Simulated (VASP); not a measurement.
# Sr (Fd-3m) in VASP: further runs

Runs on Sr. Level: PBEsol. Tasks: relaxation of cell and atoms, single point.

Everything below comes from runs of VASP 6.6.1. Logs are shortened: lines on timing, memory, paths and dates and some standing lists are left out, and cuts for length are marked.

**1. The cell of the first run**

Symmetry: Fd-3m, No. 227, cubic system. Conventional cell: a = 9.394 Å, b = 9.394 Å, c = 9.394 Å, α = 90.00°, β = 90.00°, γ = 90.00°. Sr (site symmetry -43m) has 4 Sr at 4.07 Å within 5.3 Å.

This isn't the form of Sr at room conditions, which is fcc.

**2. Relaxation of cell and atoms, PBEsol**

The input, INCAR:

```
PREC = Accurate ; ENCUT = 600
EDIFF = 1E-6 ; ISMEAR = 0
SIGMA = 0.1 ; LREAL = False
LASPH = True ; NELM = 80
ALGO = Normal ; ISIF = 3
LWAVE = False ; LCHARG = False
GGA = PS ; IBRION = 2
NSW = 80 ; EDIFFG = -0.01
```

The input, KPOINTS:

```
Automatic mesh
0
Gamma
  8 8 8
```

The input, POSCAR:

```
Sr
1.0
    0.0000000000      4.6968518886      4.6968518886
    4.6968518886      0.0000000000      4.6968518886
    4.6968518886      4.6968518886      0.0000000000
Sr
2
Direct
    0.0000000000      0.0000000000      0.0000000000
    0.2500000000      0.2500000000      0.2500000000
```

Potentials or basis: VASP PAW PBE potentials, release 64 (Sr_sv).

Launch:

```console
> cat potpaw_PBE.64/Sr_sv/POTCAR > POTCAR
> mpirun -np 1 vasp_std > vasp.out
```

OUTCAR:

```text
PREC = Accurate
   ENCUT = 600
   EDIFF = 1E-6
   ISMEAR = 0
   LREAL = False
   LASPH = True
   NELM = 80
   ISIF = 3
   GGA = PS
   IBRION = 2
   NSW = 80
   EDIFFG = -0.01

 ion  position               nearest neighbor table
   1  0.000  0.000  0.000-   2 4.07   2 4.07   2 4.07   2 4.07
   2  0.250  0.250  0.250-   1 4.07   1 4.07   1 4.07   1 4.07

  LATTYP: Found a face centered cubic cell.
 ALAT       =     9.3937037772

  Lattice vectors:

 A1 = (   0.0000000000,   4.6968518886,   4.6968518886)
 A2 = (   4.6968518886,   0.0000000000,   4.6968518886)
 A3 = (   4.6968518886,   4.6968518886,   0.0000000000)

Analysis of symmetry for initial positions (statically):
=====================================================================
 Subroutine PRICEL returns:
 Original cell was already a primitive cell.

 Routine SETGRP: Setting up the symmetry group for a
 face centered cubic supercell.

 Subroutine GETGRP returns: Found 48 space group operations
 (whereof 24 operations were pure point group operations)
 out of a pool of 48 trial point group operations.

The static configuration has the point symmetry T_d .
 The point group associated with its full space group is O_h .

Analysis of symmetry for dynamics (positions and initial velocities):
=====================================================================
 Subroutine PRICEL returns:
 Original cell was already a primitive cell.

 Routine SETGRP: Setting up the symmetry group for a
 face centered cubic supercell.

 Subroutine GETGRP returns: Found 48 space group operations
 (whereof 24 operations were pure point group operations)
 out of a pool of 48 trial point group operations.

The dynamic configuration has the point symmetry T_d .
 The point group associated with its full space group is O_h .

 Subroutine INISYM returns: Found 48 space group operations
 (whereof 24 operations are pure point group operations),
 and found     1 'primitive' translations

----------------------------------------------------------------------------------------

                                     Primitive cell

  volume of cell :     207.2290

  direct lattice vectors                    reciprocal lattice vectors
     0.000000000  4.696851889  4.696851889    -0.106454283  0.106454283  0.106454283
     4.696851889  0.000000000  4.696851889     0.106454283 -0.106454283  0.106454283
     4.696851889  4.696851889  0.000000000     0.106454283  0.106454283 -0.106454283

  length of vectors
     6.642351641  6.642351641  6.642351641     0.184384227  0.184384227  0.184384227

  position of ions in fractional coordinates (direct lattice)
     0.000000000  0.000000000  0.000000000
     0.250000000  0.250000000  0.250000000

  ion indices of the primitive-cell ions
   primitive index   ion index
                 1           1
                 2           2

----------------------------------------------------------------------------------------

 KPOINTS: Automatic mesh

Automatic generation of k-mesh.
 Grid dimensions read from file:
 generate k-points for:    8    8    8

 Generating k-lattice:

  Cartesian coordinates                     Fractional coordinates (reciprocal lattice)
    -0.013306785  0.013306785  0.013306785     0.125000000  0.000000000  0.000000000
     0.013306785 -0.013306785  0.013306785     0.000000000  0.125000000  0.000000000
     0.013306785  0.013306785 -0.013306785     0.000000000  0.000000000  0.125000000

  Length of vectors
     0.023048028  0.023048028  0.023048028

  Shift w.r.t. Gamma in fractional coordinates (k-lattice)
     0.000000000  0.000000000  0.000000000

 Subroutine IBZKPT returns following result:
 ===========================================

 Found     29 irreducible k-points:

 Following reciprocal coordinates:
            Coordinates               Weight
  0.000000  0.000000  0.000000      1.000000
  0.125000  0.000000  0.000000      8.000000
  0.250000  0.000000  0.000000      8.000000
  0.375000  0.000000  0.000000      8.000000
  0.500000  0.000000  0.000000      4.000000
  0.125000  0.125000  0.000000      6.000000
[... 16 lines left out ...]
  0.500000  0.250000  0.125000     48.000000
 -0.375000  0.250000  0.125000     24.000000
 [... further k-points ...]
   k-points           NKPTS =     29   k-points in BZ     NKDIM =     29   number of bands    NBANDS=     14
   number of dos      NEDOS =    301   number of ions     NIONS =      2
   total plane-waves  NPLWV = 157464
   dimension x,y,z NGX =    54 NGY =   54 NGZ =   54
   dimension x,y,z NGXF=   108 NGYF=  108 NGZF=  108
   ions per type =               2
   NGX,Y,Z   is equivalent  to a cutoff of  13.52, 13.52, 13.52 a.u.
   NGXF,Y,Z  is equivalent  to a cutoff of  27.03, 27.03, 27.03 a.u.
 SYSTEM =  unknown system
   PREC   = accura    normal or accurate (medium, high low for compatibility)
   ISTART =      0    job   : 0-new  1-cont  2-samecut
   ICHARG =      2    charge: 1-file 2-atom 10-const
   ISPIN  =      1    spin polarized calculation?
   LNONCOLLINEAR =      F non collinear calculations
   LSORBIT =      F    spin-orbit coupling
   LASPH  =      T    aspherical Exc in radial PAW
   ENCUT  =  600.0 eV  44.10 Ry    6.64 a.u.  13.27 13.27 13.27*2*pi/ulx,y,z
   NELM   =     80;   NELMIN=  2; NELMDL= -5     # of ELM steps
   EDIFF  = 0.1E-05   stopping-criterion for ELM
   LREAL  =      F    real-space projection
   EDIFFG = -.1E-01   stopping-criterion for IOM
   NSW    =     80    number of steps for IOM
   IBRION =      2    ionic relax: 0-MD 1-quasi-New 2-CG
   NFREE  =      1    steps in history (QN), initial steepest desc. (CG)
   ISIF   =      3    stress and relaxation
   ISYM   =      2    0-nonsym 1-usesym 2-fastsym
   POTIM  = 0.5000    time-step for ionic-motion
   TEBEG  =    0.0;   TEEND  =   0.0 temperature during run
   PSTRESS=    0.0 pullay stress
   NELECT =      20.0000    total number of electrons
   NUPDOWN=      -1.0000    fix difference up-down
   EMIN   =  10.00;   EMAX   =-10.00  energy-range for DOS
   EFERMI =   0.00;   METHOD = LEGACY
   ISMEAR =     0;   SIGMA  =   0.10  broadening in eV -4-tet -1-fermi 0-gaus
   EFERMI_NEDOS =   21; number of points for ismear=-14 and -15
   IALGO  =     38    algorithm
   IMIX   =      4    mixing-type and parameters
     AMIX     =   0.40;   BMIX     =  1.00
     AMIX_MAG =   1.60;   BMIX_MAG =  1.00
  volume/ion in A,a.u.               =     103.61       699.23
  Fermi-wavevector in a.u.,A,eV,Ry     =   0.750933  1.419058  7.672334  0.563901
  Thomas-Fermi vector in A             =   1.847798
   LORBIT       =      0    0 simple, 1 ext, 2 COOP (PROOUT), +10 PAW based schemes
   GGA     = PS    functional components
   LHFCALC =     F    Hartree Fock is set to
   AEXX    =    0.0000 exact exchange contribution
   IVDW    =     0    specifies the selected vdW correction
   LEPSILON=     F    determine dielectric tensor
   LRPA    =     F    only Hartree local field effects (RPA)
 conjugate gradient relaxation of ions
 non-spin polarized calculation
 Gauss-broadening in eV      SIGMA  =   0.10
  energy-cutoff  :      600.00
  volume of cell :      207.23
 maximum number of plane-waves:      6935
 NGX is ok and might be reduce to    54
   NGX = 27   NGY = 27   NGZ = 27

 number of electron      20.0000000 magnetization

 Free energy of the ion-electron system (eV)
  ---------------------------------------------------
  ext. energy  EPLUGINS =         0.00000000
  ---------------------------------------------------
  free energy    TOTEN  =        -1.61437023 eV

  energy without entropy =       -1.59372590  energy(sigma->0) =       -1.60404807

 E-fermi :  -0.2564     XC(G=0):  -5.5525

 val. band max:       -0.2781903819   @ k =  -0.2500   0.5000   0.2500
 cond. band min:      -0.2220350851   @ k =   0.3750   0.2500   0.1250
 fundamental gap:      0.0561552968
 Fermi energy:        -0.2564190759

 k-point     1 :       0.0000    0.0000    0.0000
  band No.  band energies     occupation
      1     -37.7949      2.00000
      2     -37.7776      2.00000
      3     -19.7960      2.00000
      4     -19.7960      2.00000
      5     -19.7960      2.00000
      6     -19.7108      2.00000
      7     -19.7108      2.00000
      8     -19.7108      2.00000
      9      -3.0023      2.00000
     10       0.4105      0.00000
     11       0.4105      0.00000
     12       0.4105      0.00000
     13       0.6034      0.00000
     14       0.6034      0.00000

 k-point     2 :       0.1250    0.0000    0.0000
  band No.  band energies     occupation
      1     -37.7944      2.00000
      2     -37.7781      2.00000
      3     -19.7972      2.00000
      4     -19.7972      2.00000
      5     -19.7953      2.00000
      6     -19.7117      2.00000
      7     -19.7096      2.00000
      8     -19.7096      2.00000
      9      -2.9163      2.00000
     10       0.2862      0.00000
     11       0.3975      0.00000
     12       0.3975      0.00000
     13       0.6394      0.00000
     14       0.6395      0.00000

 k-point     3 :       0.2500    0.0000    0.0000
  band No.  band energies     occupation
      1     -37.7931      2.00000
      2     -37.7794      2.00000
      3     -19.8001      2.00000
      4     -19.8001      2.00000
      5     -19.7936      2.00000
      6     -19.7138      2.00000
      7     -19.7067      2.00000
      8     -19.7067      2.00000
      9      -2.6690      2.00000
     10      -0.1151      0.04566
     11       0.3932      0.00000
     12       0.3932      0.00000
     13       0.6294      0.00000
     14       0.6741      0.00000
[... 324 lines left out ...]
 k-point    23 :       0.5000    0.2500    0.1250
  band No.  band energies     occupation
      1     -37.7903      2.00000
      2     -37.7823      2.00000
      3     -19.8096      2.00000
      4     -19.8057      2.00000
      5     -19.7789      2.00000
      6     -19.7288      2.00000
      7     -19.7012      2.00000
      8     -19.6975      2.00000
      9      -2.0903      2.00000
     10      -0.6451      2.00000
     11      -0.0141      0.00061
     12       0.2071      0.00000
     13       0.5340      0.00000
     14       0.6362      0.00000

 k-point    24 :      -0.3750    0.2500    0.1250
  band No.  band energies     occupation
      1     -37.7893      2.00000
      2     -37.7832      2.00000
      3     -19.8108      2.00000
      4     -19.8068      2.00000
      5     -19.7762      2.00000
      6     -19.7316      2.00000
      7     -19.7000      2.00000
      8     -19.6964      2.00000
      9      -1.8373      2.00000
     10      -0.9553      2.00000
     11      -0.0514      0.00374
     12       0.1473      0.00000
     13       0.6044      0.00000
     14       0.6279      0.00000

 [... further k-points ...]

------------------------ aborting loop because EDIFF is reached ----------------------------------------

  FORCE on cell =-STRESS in cart. coord.  units (eV):
  Direction    XX          YY          ZZ          XY          YZ          ZX
  --------------------------------------------------------------------------------------
  -------------------------------------------------------------------------------------
  Total        0.0080714      0.0080714      0.0080714      0.0000000     -0.0000000      0.0000000
  in kB        0.0624033      0.0624033      0.0624033      0.0000000     -0.0000000      0.0000000
  external PRESSURE =       0.0624033 kB  Pullay stress =       0.0000000 kB

 VOLUME and BASIS-vectors are now :
 -----------------------------------------------------------------------------
  energy-cutoff  :      600.00
  volume of cell :      207.23
      direct lattice vectors                 reciprocal lattice vectors
     0.000000000  4.696851889  4.696851889    -0.106454283  0.106454283  0.106454283
     4.696851889  0.000000000  4.696851889     0.106454283 -0.106454283  0.106454283
     4.696851889  4.696851889  0.000000000     0.106454283  0.106454283 -0.106454283

 POSITION                                       TOTAL-FORCE (eV/Angst)
 -----------------------------------------------------------------------------------
      0.00000      0.00000      0.00000        -0.000000      0.000000      0.000000
      2.34843      2.34843      2.34843         0.000000     -0.000000      0.000000
 -----------------------------------------------------------------------------------
    total drift:                                0.000000      0.000000     -0.000000

  FREE ENERGIE OF THE ION-ELECTRON SYSTEM (eV)
  ---------------------------------------------------
  free  energy   TOTEN  =        -1.6143702298 eV

  energy  without entropy=       -1.5937259015  energy(sigma->0) =       -1.60404807

 reached required accuracy - stopping structural energy minimisation
```

It took 52 s on 1 thread of Intel Xeon 6975P-C (Granite Rapids), shared host; peak memory 0.42 GiB.

What came out:

```
Free energy             : -1.6144 eV
Pressure after relaxing : 0.0 GPa
Band gap on the k mesh  : zero (bands 10 and 11 overlap by 0.79 eV)
```

Final structure:
```cif
data_structure
_symmetry_space_group_name_H-M 'P 1'
_symmetry_Int_Tables_number 1
_cell_length_a 6.6424
_cell_length_b 6.6424
_cell_length_c 6.6424
_cell_angle_alpha 60.000
_cell_angle_beta 60.000
_cell_angle_gamma 60.000
_cell_volume 207.23
loop_
_atom_site_label
_atom_site_type_symbol
_atom_site_fract_x
_atom_site_fract_y
_atom_site_fract_z
_atom_site_occupancy
Sr1 Sr 0.00000 0.00000 0.00000 1
Sr2 Sr 0.25000 0.25000 0.25000 1
```

Levels at points of the mesh, in eV from the Fermi level:
```tsv
k point	band 8	band 9	band 10	band 11	band 12	band 13
(0.00, 0.00, 0.00)	-19.45	-2.75	0.67	0.67	0.67	0.86
(0.50, 0.00, 0.00)	-19.45	-1.81	-0.75	0.65	0.70	0.70
(0.50, 0.50, 0.00)	-19.44	-1.05	-1.05	0.14	0.14	0.84
```

Caveat: the relaxation stopped at its first step, so nothing moved; the PAW data sets were made with another functional, which shifts forces and pressure a little.

**3. Single point, PBEsol**

The input, INCAR:

```
  PREC = Accurate
  ENCUT = 520
  EDIFF = 1E-6
  ISMEAR = 0
  SIGMA = 0.1
  LREAL = False
  LASPH = True
  NELM = 60
  ALGO = Fast
  ISIF = 2
  LWAVE = False
  LCHARG = False
  GGA = PS
  NBANDS = 17
```

The input, KPOINTS:

```
Automatic mesh
0
Gamma
  10 10 10
```

POSCAR is that of step 2.

Potentials or basis: VASP PAW PBE potentials, release 64 (Sr_sv).

Launch:

```console
> cat potpaw_PBE.64/Sr_sv/POTCAR > POTCAR
> mpirun -np 1 vasp_std > vasp.out
```

Wall time 2.4 min (1 thread of Oxide Virtual Turin-like, shared host); peak memory 0.38 GiB.

The run converged. Its results:

```yaml
Free_energy: -1.6144 eV
Pressure: 0.0 GPa
Band_gap_on_the_k_mesh: zero (bands 10 and 11 overlap by 0.78 eV)
```

Levels at points of the mesh, in eV from the Fermi level:
| k point | band 6 | band 7 | band 8 | band 9 | band 10 | band 11 | band 12 | band 13 | band 14 | band 15 |
| --- | --- | --- | --- | --- | --- | --- | --- | --- | --- | --- |
| (0.00, 0.00, 0.00) | -19.46 | -19.46 | -19.46 | -2.75 | 0.67 | 0.67 | 0.67 | 0.86 | 0.86 | 1.42 |
| (0.50, 0.00, 0.00) | -19.46 | -19.45 | -19.45 | -1.81 | -0.75 | 0.65 | 0.70 | 0.70 | 0.86 | 0.86 |
| (0.50, 0.50, 0.00) | -19.50 | -19.44 | -19.44 | -1.05 | -1.05 | 0.14 | 0.14 | 0.84 | 0.84 | 1.43 |

Caveat: the PAW data sets were made with another functional, which shifts forces and pressure a little.

[end of part 1 of 2]

The gap in the log of VASP goes by the Fermi energy; the results here count the filled bands.